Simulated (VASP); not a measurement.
# CdS (wurtzite type) (P6_3mc) in VASP: single point with PBE

Aim: the single point of CdS (wurtzite type) with PBE.

Everything below comes from runs of VASP 6.6.1. Logs are shortened: lines on timing, memory, paths and dates and some standing lists are left out, and cuts for length are marked.

### Step 1. The cell of the first run

The structure is hexagonal, space group P6_3mc (No. 186). Conventional cell: a = 3.198 Å, b = 3.198 Å, c = 7.175 Å, α = 90.00°, β = 90.00°, γ = 120.00°. Cd (site symmetry 3m) has 4 S at 2.18 to 2.32 Å within 2.9 Å. S (site symmetry 3m) has 4 Cd at 2.18 to 2.32 Å within 2.9 Å.

### Step 2. Single point, PBE

INCAR

```
PREC = Accurate
ENCUT = 630
EDIFF = 1E-6
ISMEAR = -1
SIGMA = 0.08
LREAL = F
LASPH = T
NELM = 120
ALGO = Normal
ISIF = 2
LWAVE = F
LCHARG = T
GGA = PE
LELF = T
LVHAR = T
NBANDS = 34
GGA_COMPAT = F
```

KPOINTS

```
regular mesh
0
Gamma
  10 10 6
```

POSCAR

```
CdS
1.0
    3.1976647562      0.0000000000      0.0000000000
   -1.5988323781      2.7692589116      0.0000000000
    0.0000000000      0.0000000000      7.1750715130
Cd S
2 2
Direct
    0.3333333333      0.6666666667      0.0359178601
    0.6666666667      0.3333333333      0.5359178601
    0.3333333333      0.6666666667      0.3400821399
    0.6666666667      0.3333333333      0.8400821399
```

Potentials or basis: VASP PAW PBE potentials, release 64 (Cd_sv_GW, S).

Command:

```bash
$ cat potpaw_PBE.64/Cd_sv_GW/POTCAR potpaw_PBE.64/S/POTCAR > POTCAR
$ mpirun -np 1 vasp_std > vasp.out
```

OUTCAR:

```text
PREC = Accurate
   ENCUT = 630
   EDIFF = 1E-6
   ISMEAR = -1
   LREAL = F
   LASPH = T
   NELM = 120
   ISIF = 2
   GGA = PE

 ion  position               nearest neighbor table
   1  0.333  0.667  0.036-   3 2.18   4 2.32   4 2.32   4 2.32
   2  0.667  0.333  0.536-   4 2.18   3 2.32   3 2.32   3 2.32
   3  0.333  0.667  0.340-   1 2.18   2 2.32   2 2.32   2 2.32
   4  0.667  0.333  0.840-   2 2.18   1 2.32   1 2.32   1 2.32

  LATTYP: Found a hexagonal cell.
 ALAT       =     3.1976647562
 C/A-ratio  =     2.2438473261

  Lattice vectors:

 A1 = (   3.1976647562,   0.0000000000,   0.0000000000)
 A2 = (  -1.5988323781,   2.7692589116,   0.0000000000)
 A3 = (   0.0000000000,   0.0000000000,   7.1750715130)

Analysis of symmetry for initial positions (statically):
=====================================================================
 Subroutine PRICEL returns:
 Original cell was already a primitive cell.

 Routine SETGRP: Setting up the symmetry group for a
 hexagonal supercell.

 Subroutine GETGRP returns: Found 12 space group operations
 (whereof  6 operations were pure point group operations)
 out of a pool of 24 trial point group operations.

The static configuration has the point symmetry C_3v.
 The point group associated with its full space group is C_6v.

Analysis of symmetry for dynamics (positions and initial velocities):
=====================================================================
 Subroutine PRICEL returns:
 Original cell was already a primitive cell.

 Routine SETGRP: Setting up the symmetry group for a
 hexagonal supercell.

 Subroutine GETGRP returns: Found 12 space group operations
 (whereof  6 operations were pure point group operations)
 out of a pool of 24 trial point group operations.

The dynamic configuration has the point symmetry C_3v.
 The point group associated with its full space group is C_6v.

 Subroutine INISYM returns: Found 12 space group operations
 (whereof  6 operations are pure point group operations),
 and found     1 'primitive' translations

----------------------------------------------------------------------------------------

                                     Primitive cell

  volume of cell :      63.5364

  direct lattice vectors                    reciprocal lattice vectors
     3.197664756  0.000000000  0.000000000     0.312728218  0.180553721  0.000000000
    -1.598832378  2.769258912  0.000000000     0.000000000  0.361107441  0.000000000
     0.000000000  0.000000000  7.175071513     0.000000000  0.000000000  0.139371433

  length of vectors
     3.197664756  3.197664756  7.175071513     0.361107441  0.361107441  0.139371433

  position of ions in fractional coordinates (direct lattice)
     0.333333333  0.666666667  0.035917860
     0.666666667  0.333333333  0.535917860
     0.333333333  0.666666667  0.340082140
     0.666666667  0.333333333  0.840082140

  ion indices of the primitive-cell ions
   primitive index   ion index
                 1           1
                 2           2
                 3           3
                 4           4

----------------------------------------------------------------------------------------

 KPOINTS: regular mesh

Automatic generation of k-mesh.
 Grid dimensions read from file:
 generate k-points for:   10   10    6

 Generating k-lattice:

  Cartesian coordinates                     Fractional coordinates (reciprocal lattice)
     0.031272822  0.018055372  0.000000000     0.100000000 -0.000000000  0.000000000
     0.000000000  0.036110744  0.000000000     0.000000000  0.100000000  0.000000000
     0.000000000  0.000000000  0.023228572     0.000000000  0.000000000  0.166666667

  Length of vectors
     0.036110744  0.036110744  0.023228572

  Shift w.r.t. Gamma in fractional coordinates (k-lattice)
     0.000000000  0.000000000  0.000000000

 Subroutine IBZKPT returns following result:
 ===========================================

 Found     56 irreducible k-points:

 Following reciprocal coordinates:
            Coordinates               Weight
  0.000000  0.000000  0.000000      1.000000
  0.100000  0.000000  0.000000      6.000000
  0.200000  0.000000  0.000000      6.000000
  0.300000  0.000000  0.000000      6.000000
  0.400000 -0.000000  0.000000      6.000000
  0.500000  0.000000  0.000000      3.000000
[... 16 lines left out ...]
  0.300000  0.100000  0.166667     24.000000
  0.400000  0.100000  0.166667     24.000000
 [... further k-points ...]
   k-points           NKPTS =     56   k-points in BZ     NKDIM =     56   number of bands    NBANDS=     34
   number of dos      NEDOS =    301   number of ions     NIONS =      4
   total plane-waves  NPLWV =  47040
   dimension x,y,z NGX =    28 NGY =   28 NGZ =   60
   dimension x,y,z NGXF=    56 NGYF=   56 NGZF=  120
   ions per type =               2   2
   NGX,Y,Z   is equivalent  to a cutoff of  14.56, 14.56, 13.90 a.u.
   NGXF,Y,Z  is equivalent  to a cutoff of  29.11, 29.11, 27.80 a.u.
 SYSTEM =  unknown system
   PREC   = accura    normal or accurate (medium, high low for compatibility)
   ISTART =      0    job   : 0-new  1-cont  2-samecut
   ICHARG =      2    charge: 1-file 2-atom 10-const
   ISPIN  =      1    spin polarized calculation?
   LNONCOLLINEAR =      F non collinear calculations
   LSORBIT =      F    spin-orbit coupling
   LASPH  =      T    aspherical Exc in radial PAW
   ENCUT  =  630.0 eV  46.30 Ry    6.80 a.u.   6.54  6.54 14.68*2*pi/ulx,y,z
   NELM   =    120;   NELMIN=  2; NELMDL= -5     # of ELM steps
   EDIFF  = 0.1E-05   stopping-criterion for ELM
   LREAL  =      F    real-space projection
   EDIFFG = 0.1E-04   stopping-criterion for IOM
   NSW    =      0    number of steps for IOM
   IBRION =     -1    ionic relax: 0-MD 1-quasi-New 2-CG
   NFREE  =      0    steps in history (QN), initial steepest desc. (CG)
   ISIF   =      2    stress and relaxation
   ISYM   =      2    0-nonsym 1-usesym 2-fastsym
   POTIM  = 0.5000    time-step for ionic-motion
   TEBEG  =    0.0;   TEEND  =   0.0 temperature during run
   PSTRESS=    0.0 pullay stress
   NELECT =      52.0000    total number of electrons
   NUPDOWN=      -1.0000    fix difference up-down
   EMIN   =  10.00;   EMAX   =-10.00  energy-range for DOS
   EFERMI =   0.00;   METHOD = LEGACY
   ISMEAR =    -1;   SIGMA  =   0.08  broadening in eV -4-tet -1-fermi 0-gaus
   EFERMI_NEDOS =   21; number of points for ismear=-14 and -15
   IALGO  =     38    algorithm
   IMIX   =      4    mixing-type and parameters
     AMIX     =   0.40;   BMIX     =  1.00
     AMIX_MAG =   1.60;   BMIX_MAG =  1.00
  volume/ion in A,a.u.               =      15.88       107.19
  Fermi-wavevector in a.u.,A,eV,Ry     =   1.531329  2.893791 31.905213  2.344967
  Thomas-Fermi vector in A             =   2.638688
   LORBIT       =      0    0 simple, 1 ext, 2 COOP (PROOUT), +10 PAW based schemes
   GGA     = PE    functional components
   LHFCALC =     F    Hartree Fock is set to
   AEXX    =    0.0000 exact exchange contribution
   IVDW    =     0    specifies the selected vdW correction
   LEPSILON=     F    determine dielectric tensor
   LRPA    =     F    only Hartree local field effects (RPA)
 non-spin polarized calculation
  energy-cutoff  :      630.00
  volume of cell :       63.54
 maximum number of plane-waves:      2315
 NGX is ok and might be reduce to    28

 number of electron      52.0000001 magnetization

 Free energy of the ion-electron system (eV)
  ---------------------------------------------------
  ext. energy  EPLUGINS =         0.00000000
  ---------------------------------------------------
  free energy    TOTEN  =        -6.90382002 eV

  energy without entropy =       -6.89784027  energy(sigma->0) =       -6.90083015

 E-fermi :   9.4055     XC(G=0): -11.7650

 val. band max:        9.3825492237   @ k =   0.1000   0.0000   0.0000
 cond. band min:       9.4267554739   @ k =   0.0000   0.0000   0.0000
 fundamental gap:      0.0442062502
 Fermi energy:         9.4054771064

 k-point     1 :       0.0000    0.0000    0.0000
  band No.  band energies     occupation
      1     -94.5971      2.00000
      2     -94.5970      2.00000
      3     -55.6838      2.00000
      4     -55.6819      2.00000
      5     -55.6549      2.00000
      6     -55.6549      2.00000
[... 26 lines left out ...]
     33      17.9567      0.00000
     34      17.9567      0.00000

 k-point     2 :       0.1000    0.0000    0.0000
  band No.  band energies     occupation
      1     -94.5970      2.00000
      2     -94.5969      2.00000
      3     -55.6835      2.00000
      4     -55.6818      2.00000
      5     -55.6570      2.00000
      6     -55.6569      2.00000
[... 26 lines left out ...]
     33      17.5505      0.00000
     34      18.3360      0.00000

 k-point     3 :       0.2000    0.0000    0.0000
  band No.  band energies     occupation
      1     -94.5966      2.00000
      2     -94.5966      2.00000
      3     -55.6828      2.00000
      4     -55.6813      2.00000
      5     -55.6625      2.00000
      6     -55.6624      2.00000
[... 26 lines left out ...]
     33      17.4662      0.00000
     34      18.4769      0.00000
[... 704 lines left out ...]
 k-point    23 :       0.3000    0.1000    0.1667
  band No.  band energies     occupation
      1     -94.5960      2.00000
      2     -94.5960      2.00000
      3     -55.6813      2.00000
      4     -55.6805      2.00000
      5     -55.6721      2.00000
      6     -55.6720      2.00000
[... 26 lines left out ...]
     33      17.3110      0.00000
     34      18.7053      0.00000

 k-point    24 :       0.4000    0.1000    0.1667
  band No.  band energies     occupation
      1     -94.5957      2.00000
      2     -94.5957      2.00000
      3     -55.6807      2.00000
      4     -55.6802      2.00000
      5     -55.6756      2.00000
      6     -55.6756      2.00000
[... 26 lines left out ...]
     33      16.2865      0.00000
     34      18.2457      0.00000

 [... further k-points ...]

------------------------ aborting loop because EDIFF is reached ----------------------------------------

  FORCE on cell =-STRESS in cart. coord.  units (eV):
  Direction    XX          YY          ZZ          XY          YZ          ZX
  --------------------------------------------------------------------------------------
  -------------------------------------------------------------------------------------
  Total       23.2472652     23.2472652     23.2331555      0.0000000      0.0000000     -0.0000000
  in kB      586.2187780    586.2187780    585.8629781      0.0000000      0.0000000     -0.0000000
  external PRESSURE =     586.1001780 kB  Pullay stress =       0.0000000 kB

 VOLUME and BASIS-vectors are now :
 -----------------------------------------------------------------------------
  energy-cutoff  :      630.00
  volume of cell :       63.54
      direct lattice vectors                 reciprocal lattice vectors
     3.197664756  0.000000000  0.000000000     0.312728218  0.180553721  0.000000000
    -1.598832378  2.769258912  0.000000000     0.000000000  0.361107441  0.000000000
     0.000000000  0.000000000  7.175071513     0.000000000  0.000000000  0.139371433

 POSITION                                       TOTAL-FORCE (eV/Angst)
 -----------------------------------------------------------------------------------
     -0.00000      1.84617      0.25771         0.000000      0.000000      0.013263
      1.59883      0.92309      3.84525        -0.000000     -0.000000      0.013263
     -0.00000      1.84617      2.44011        -0.000000      0.000000     -0.013263
      1.59883      0.92309      6.02765        -0.000000      0.000000     -0.013263
 -----------------------------------------------------------------------------------
    total drift:                               -0.000001      0.000000      0.009558

  FREE ENERGIE OF THE ION-ELECTRON SYSTEM (eV)
  ---------------------------------------------------
  free  energy   TOTEN  =        -6.9038200223 eV

  energy  without entropy=       -6.8978402728  energy(sigma->0) =       -6.90083015
```

Wall time 97 s (1 thread of Intel Xeon 6975P-C (Granite Rapids), shared host); peak memory 0.3 GiB.

What came out:

| Item | Value |
| --- | --- |
| Free energy | -6.9038 eV |
| Pressure | 58.6 GPa |
| Largest force | 0.013 eV/Å |
| Band gap on the k mesh | zero (bands 26 and 27 overlap by 0.04 eV) |

Forces on the atoms (eV/Å):
```
Cd   0.000  0.000  0.013
Cd   0.000  0.000  0.013
S    0.000  0.000 -0.013
S    0.000  0.000 -0.013
```

Caveat: the cell stands under pressure; semilocal functionals underestimate gaps, and a narrow one can read as zero.

The gap in the log of VASP goes by the Fermi energy; the results here count the filled bands.